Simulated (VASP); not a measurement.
# InBiO (P6_3/mmc) in VASP: notebook

InBiO is run at these levels: PBE; tasks: single point.

Program: VASP 6.6.1. These are calculated values, not measurements. Logs are shortened: lines on timing, memory, paths and dates and some standing lists are left out, and cuts for length are marked.

### Step 1. The cell of the first run

It takes space group P6_3/mmc (No. 194, hexagonal). Conventional cell: a = 3.636 Å, b = 3.636 Å, c = 11.837 Å, α = 90.00°, β = 90.00°, γ = 120.00°. Within 2.8 Å of In (site symmetry -6m2) lie 3 O at 2.10 Å. Bi (site symmetry -3m) has 6 O at 3.63 Å and 6 In at 3.63 Å and 6 Bi at 3.64 Å within 4.8 Å. O (site symmetry -6m2) has 3 In at 2.10 Å within 2.8 Å.

### Step 2. Single point, PBE

INCAR

```
PREC = Accurate
ENCUT = 520
EDIFF = 1E-6
ISMEAR = 0
SIGMA = 0.1
LREAL = False
LASPH = True
NELM = 100
ALGO = Normal
ISIF = 2
LWAVE = False
LCHARG = True
GGA = PE
LELF = True
LVHAR = True
NBANDS = 43
```

KPOINTS

```
Automatic mesh
0
Gamma
  6 6 2
```

POSCAR

```
InBiO
1.0
    3.6359030435      0.0000000000      0.0000000000
   -1.8179515217      3.1487844014      0.0000000000
    0.0000000000      0.0000000000     11.8368324235
In Bi O
2 2 2
Direct
    0.6666666667      0.3333333333      0.2500000000
    0.3333333333      0.6666666667      0.7500000000
    0.0000000000      0.0000000000      0.0000000000
    0.0000000000      0.0000000000      0.5000000000
    0.6666666667      0.3333333333      0.7500000000
    0.3333333333      0.6666666667      0.2500000000
```

Potentials or basis: VASP PAW PBE potentials, release 64 (In_d, Bi_d, O).

Run with:

```bash
$ cat potpaw_PBE.64/In_d/POTCAR potpaw_PBE.64/Bi_d/POTCAR potpaw_PBE.64/O/POTCAR > POTCAR
$ mpirun -np 1 vasp_std > vasp.out
```

OUTCAR:

```text
PREC = Accurate
   ENCUT = 520
   EDIFF = 1E-6
   ISMEAR = 0
   LREAL = False
   LASPH = True
   NELM = 100
   ISIF = 2
   GGA = PE

 ion  position               nearest neighbor table
   1  0.667  0.333  0.250-   6 2.10   6 2.10   6 2.10   3 3.63   4 3.63   3 3.63   4 3.63   3 3.63
                             4 3.63
   2  0.333  0.667  0.750-   5 2.10   5 2.10   5 2.10   3 3.63   4 3.63   4 3.63   3 3.63   4 3.63
                             3 3.63
   3  0.000  0.000  0.000-   1 3.63   2 3.63   1 3.63   2 3.63   1 3.63   2 3.63
   4  0.000  0.000  0.500-   1 3.63   2 3.63   1 3.63   2 3.63   1 3.63   2 3.63
   5  0.667  0.333  0.750-   2 2.10   2 2.10   2 2.10
   6  0.333  0.667  0.250-   1 2.10   1 2.10   1 2.10

  LATTYP: Found a hexagonal cell.
 ALAT       =     3.6359030435
 C/A-ratio  =     3.2555412732

  Lattice vectors:

 A1 = (   3.6359030435,   0.0000000000,   0.0000000000)
 A2 = (  -1.8179515217,   3.1487844014,   0.0000000000)
 A3 = (   0.0000000000,   0.0000000000,  11.8368324235)

Analysis of symmetry for initial positions (statically):
=====================================================================
 Subroutine PRICEL returns:
 Original cell was already a primitive cell.

 Routine SETGRP: Setting up the symmetry group for a
 hexagonal supercell.

 Subroutine GETGRP returns: Found 24 space group operations
 (whereof 12 operations were pure point group operations)
 out of a pool of 24 trial point group operations.

The static configuration has the point symmetry D_3d.
 The point group associated with its full space group is D_6h.

Analysis of symmetry for dynamics (positions and initial velocities):
=====================================================================
 Subroutine PRICEL returns:
 Original cell was already a primitive cell.

 Routine SETGRP: Setting up the symmetry group for a
 hexagonal supercell.

 Subroutine GETGRP returns: Found 24 space group operations
 (whereof 12 operations were pure point group operations)
 out of a pool of 24 trial point group operations.

The dynamic configuration has the point symmetry D_3d.
 The point group associated with its full space group is D_6h.

 Subroutine INISYM returns: Found 24 space group operations
 (whereof 12 operations are pure point group operations),
 and found     1 'primitive' translations

[... 93 lines left out ...]
   EDIFFG = 0.1E-04   stopping-criterion for IOM
   NSW    =      0    number of steps for IOM
   IBRION =     -1    ionic relax: 0-MD 1-quasi-New 2-CG
   NFREE  =      0    steps in history (QN), initial steepest desc. (CG)
   ISIF   =      2    stress and relaxation
   ISYM   =      2    0-nonsym 1-usesym 2-fastsym
   POTIM  = 0.5000    time-step for ionic-motion
   TEBEG  =    0.0;   TEEND  =   0.0 temperature during run
   PSTRESS=    0.0 pullay stress
   NELECT =      68.0000    total number of electrons
   NUPDOWN=      -1.0000    fix difference up-down
   EMIN   =  10.00;   EMAX   =-10.00  energy-range for DOS
   EFERMI =   0.00;   METHOD = LEGACY
   ISMEAR =     0;   SIGMA  =   0.10  broadening in eV -4-tet -1-fermi 0-gaus
   EFERMI_NEDOS =   21; number of points for ismear=-14 and -15
   IALGO  =     38    algorithm
   IMIX   =      4    mixing-type and parameters
     AMIX     =   0.40;   BMIX     =  1.00
     AMIX_MAG =   1.60;   BMIX_MAG =  1.00
  volume/ion in A,a.u.               =      22.59       152.42
  Fermi-wavevector in a.u.,A,eV,Ry     =   1.300911  2.458365 23.026081  1.692369
  Thomas-Fermi vector in A             =   2.432079
   LORBIT       =      0    0 simple, 1 ext, 2 COOP (PROOUT), +10 PAW based schemes
   GGA     = PE    functional components
   LHFCALC =     F    Hartree Fock is set to
   AEXX    =    0.0000 exact exchange contribution
   IVDW    =     0    specifies the selected vdW correction
   LEPSILON=     F    determine dielectric tensor
   LRPA    =     F    only Hartree local field effects (RPA)
 non-spin polarized calculation
 Gauss-broadening in eV      SIGMA  =   0.10
  energy-cutoff  :      520.00
  volume of cell :      135.52
 maximum number of plane-waves:      3668
 NGX is ok and might be reduce to    28
   NGX = 13   NGY = 13   NGZ = 45

 number of electron      68.0000016 magnetization

 Free energy of the ion-electron system (eV)
  ---------------------------------------------------
  ext. energy  EPLUGINS =         0.00000000
  ---------------------------------------------------
  free energy    TOTEN  =       -25.55133942 eV

  energy without entropy =      -25.51437817  energy(sigma->0) =      -25.53285879

 E-fermi :   6.7039     XC(G=0): -10.1066

 val. band max:        6.6958552010   @ k =   0.3333   0.1667   0.0000
 cond. band min:       6.7122213207   @ k =   0.3333   0.1667   0.5000
 fundamental gap:      0.0163661197
 Fermi energy:         6.7038655333

 k-point     1 :       0.0000    0.0000    0.0000
  band No.  band energies     occupation
      1     -16.0403      2.00000
      2     -16.0403      2.00000
      3     -16.0402      2.00000
      4     -16.0402      2.00000
      5     -15.9496      2.00000
      6     -15.9484      2.00000
[... 633 lines left out ...]
     42      12.2363      0.00000
     43      13.0818      0.00000

------------------------ aborting loop because EDIFF is reached ----------------------------------------

  FORCE on cell =-STRESS in cart. coord.  units (eV):
  Direction    XX          YY          ZZ          XY          YZ          ZX
  --------------------------------------------------------------------------------------
  -------------------------------------------------------------------------------------
  Total        0.3199518      0.3199518      0.1485519      0.0000000     -0.0000000      0.0000000
  in kB        3.7827217      3.7827217      1.7562980      0.0000000     -0.0000000      0.0000000
  external PRESSURE =       3.1072471 kB  Pullay stress =       0.0000000 kB

 VOLUME and BASIS-vectors are now :
 -----------------------------------------------------------------------------
  energy-cutoff  :      520.00
  volume of cell :      135.52
      direct lattice vectors                 reciprocal lattice vectors
     3.635903043  0.000000000  0.000000000     0.275034837  0.158791437  0.000000000
    -1.817951522  3.148784401  0.000000000     0.000000000  0.317582874  0.000000000
     0.000000000  0.000000000 11.836832424     0.000000000  0.000000000  0.084482061

 POSITION                                       TOTAL-FORCE (eV/Angst)
 -----------------------------------------------------------------------------------
      1.81795      1.04959      2.95921        -0.000000      0.000000      0.000000
     -0.00000      2.09919      8.87762         0.000000     -0.000000      0.000000
      0.00000      0.00000      0.00000         0.000000     -0.000000      0.000000
      0.00000      0.00000      5.91842         0.000000     -0.000000      0.000000
      1.81795      1.04959      8.87762         0.000000     -0.000000      0.000000
     -0.00000      2.09919      2.95921         0.000000     -0.000000      0.000000
 -----------------------------------------------------------------------------------
    total drift:                                0.000000     -0.000000      0.000000

  FREE ENERGIE OF THE ION-ELECTRON SYSTEM (eV)
  ---------------------------------------------------
  free  energy   TOTEN  =       -25.5513394152 eV

  energy  without entropy=      -25.5143781654  energy(sigma->0) =      -25.53285879
```

OSZICAR:

```text
N       E                     dE             d eps       ncg     rms          rms(c)
DAV:   1     0.832238821721E+03    0.83224E+03   -0.33662E+04  1204   0.205E+03
DAV:   2     0.107506961951E+03   -0.72473E+03   -0.70365E+03  1220   0.549E+02
DAV:   3    -0.213174047562E+02   -0.12882E+03   -0.12529E+03  1439   0.231E+02
DAV:   4    -0.301018474408E+02   -0.87844E+01   -0.86767E+01  1440   0.615E+01
DAV:   5    -0.304421727889E+02   -0.34033E+00   -0.33986E+00  1728   0.120E+01    0.148E+01
DAV:   6    -0.260243196535E+02    0.44179E+01   -0.24650E+01  1879   0.382E+01    0.112E+01
DAV:   7    -0.256126689155E+02    0.41165E+00   -0.36817E+00  1529   0.989E+00    0.347E+00
DAV:   8    -0.255769718994E+02    0.35697E-01   -0.68078E-01  1495   0.344E+00    0.136E+00
DAV:   9    -0.255540961321E+02    0.22876E-01   -0.56167E-02  1797   0.225E+00    0.530E-01
DAV:  10    -0.255510116589E+02    0.30845E-02   -0.19348E-02  1557   0.105E+00    0.138E-01
DAV:  11    -0.255513067548E+02   -0.29510E-03   -0.30322E-03  1600   0.275E-01    0.769E-02
DAV:  12    -0.255513430710E+02   -0.36316E-04   -0.16322E-04  1607   0.831E-02    0.180E-02
DAV:  13    -0.255513389136E+02    0.41573E-05   -0.24059E-05  1640   0.306E-02    0.599E-03
DAV:  14    -0.255513394152E+02   -0.50151E-06   -0.12196E-06   906   0.662E-03
   1 F= -.25551339E+02 E0= -.25532859E+02  d E =-.369612E-01
```

stdout:

```text
POSCAR found type information on POSCAR InBiO
 POSCAR found :  3 types and       6 ions
 scaLAPACK will be used
 LDA part: xc-table for (Slater+PW92), standard interpolation
 POSCAR, INCAR and KPOINTS ok, starting setup
 FFT: planning ... GRIDC
 FFT: planning ... GRID_SOFT
 FFT: planning ... GRID
 WAVECAR not read
 entering main loop
```

Wall time 2.7 min (1 thread of Oxide Virtual Turin-like, shared host); peak memory 0.25 GiB.

Results:

- Free energy: -25.5513 eV
- Pressure: 0.3 GPa
- Band gap on the k mesh: zero (band 34 reaches 8.28 eV, above the bottom of band 35 at 6.70 eV)

Caveat: spin-orbit coupling is left out, which moves the levels of the heavy elements.

### Step 3. Single point, PBE

This run uses another cell than the first one, of 23.40 Å³/atom, 1.036 times its volume.

INCAR

```
SYSTEM = InBiO
PREC = Accurate ; ENCUT = 520
EDIFF = 1E-6 ; ISMEAR = 0
SIGMA = 0.1 ; LREAL = .False.
LASPH = .True. ; NELM = 60
ALGO = Normal ; ISIF = 2
LWAVE = .False. ; LCHARG = .False.
GGA = PE ; NBANDS = 43
```

KPOINTS

```
Automatic mesh
0
Gamma
  6 6 2
  0 0 0
```

POSCAR

```
InBiO
1.0
    4.6266659400      0.0000000000      0.0000000000
   -2.3133329700      4.0068102400      0.0000000000
    0.0000000000      0.0000000000      7.5720313900
In Bi O
2 2 2
Direct
    0.6666666700      0.3333333300      0.2500000000
    0.3333333300      0.6666666700      0.7500000000
    0.0000000000      0.0000000000      0.0000000000
    0.0000000000      0.0000000000      0.5000000000
    0.6666666700      0.3333333300      0.7500000000
    0.3333333300      0.6666666700      0.2500000000
```

Potentials or basis: VASP PAW PBE potentials, release 64 (In_d, Bi_d, O).

Run with:

```bash
$ cat potpaw_PBE.64/In_d/POTCAR potpaw_PBE.64/Bi_d/POTCAR potpaw_PBE.64/O/POTCAR > POTCAR
$ mpirun -np 1 vasp_std > vasp.out
```

OUTCAR:

```text
SYSTEM = InBiO
   PREC = Accurate
   ENCUT = 520
   EDIFF = 1E-6
   ISMEAR = 0
   LREAL = .False.
   LASPH = .True.
   NELM = 60
   ISIF = 2
   GGA = PE

 ion  position               nearest neighbor table
   1  0.667  0.333  0.250-   6 2.67   6 2.67   6 2.67   3 3.27   4 3.27   3 3.27   4 3.27   3 3.27
                             4 3.27
   2  0.333  0.667  0.750-   5 2.67   5 2.67   5 2.67   3 3.27   4 3.27   4 3.27   3 3.27   4 3.27
                             3 3.27
   3  0.000  0.000  0.000-   1 3.27   2 3.27   1 3.27   2 3.27   1 3.27   2 3.27   4 3.79   4 3.79

[... 845 lines left out ...]
  -------------------------------------------------------------------------------------
  Total       -7.4238637     -7.4238637     -1.0867470      0.0000000     -0.0000000      0.0000000
  in kB      -84.7346901    -84.7346901    -12.4039416      0.0000000     -0.0000000      0.0000000
  external PRESSURE =     -60.6244406 kB  Pullay stress =       0.0000000 kB

 VOLUME and BASIS-vectors are now :
 -----------------------------------------------------------------------------
  energy-cutoff  :      520.00
  volume of cell :      140.37
      direct lattice vectors                 reciprocal lattice vectors
     4.626665940  0.000000000  0.000000000     0.216138362  0.124787542  0.000000000
    -2.313332970  4.006810240  0.000000000     0.000000000  0.249575083  0.000000000
     0.000000000  0.000000000  7.572031390     0.000000000  0.000000000  0.132064957

 POSITION                                       TOTAL-FORCE (eV/Angst)
 -----------------------------------------------------------------------------------
      2.31333      1.33560      1.89301        -0.000000      0.000000      0.000000
     -0.00000      2.67121      5.67902         0.000000     -0.000000      0.000000
      0.00000      0.00000      0.00000        -0.000000     -0.000000      0.000000
      0.00000      0.00000      3.78602        -0.000000     -0.000000      0.000000
      2.31333      1.33560      5.67902        -0.000000      0.000000      0.000000
     -0.00000      2.67121      1.89301         0.000000      0.000000      0.000000
 -----------------------------------------------------------------------------------
    total drift:                               -0.000011      0.000006      0.000000

  FREE ENERGIE OF THE ION-ELECTRON SYSTEM (eV)
  ---------------------------------------------------
  free  energy   TOTEN  =       -21.7027777586 eV

  energy  without entropy=      -21.6640031086  energy(sigma->0) =      -21.68339043
```

OSZICAR:

```text
N       E                     dE             d eps       ncg     rms          rms(c)
DAV:   1     0.814645744188E+03    0.81465E+03   -0.33249E+04  1212   0.202E+03
DAV:   2     0.103550374936E+03   -0.71110E+03   -0.69122E+03  1212   0.548E+02
DAV:   3    -0.192299111515E+02   -0.12278E+03   -0.11799E+03  1455   0.225E+02
[... 17 lines left out ...]
DAV:  21    -0.217028160435E+02   -0.18684E-04   -0.33024E-04  1386   0.589E-02    0.745E-02
DAV:  22    -0.217027876992E+02    0.28344E-04   -0.42168E-05  1216   0.264E-02    0.462E-02
DAV:  23    -0.217027826188E+02    0.50805E-05   -0.95964E-06  1185   0.123E-02    0.313E-02
DAV:  24    -0.217027782656E+02    0.43531E-05   -0.85091E-06  1012   0.107E-02    0.123E-02
DAV:  25    -0.217027777586E+02    0.50704E-06   -0.24924E-06   914   0.557E-03
   1 F= -.21702778E+02 E0= -.21683390E+02  d E =-.387747E-01
```

Wall time 4.8 min (1 thread of Oxide Virtual Turin-like, shared host); peak memory 0.25 GiB.

What came out:

```
Free energy            : -21.7028 eV
Pressure               : -6.1 GPa
Band gap on the k mesh : zero (band 34 reaches 6.23 eV, above the bottom of band 35 at 5.68 eV)
```

Caveat: the k points lie up to 0.41 Å⁻¹ apart; spin-orbit coupling is left out, which moves the levels of the heavy elements.
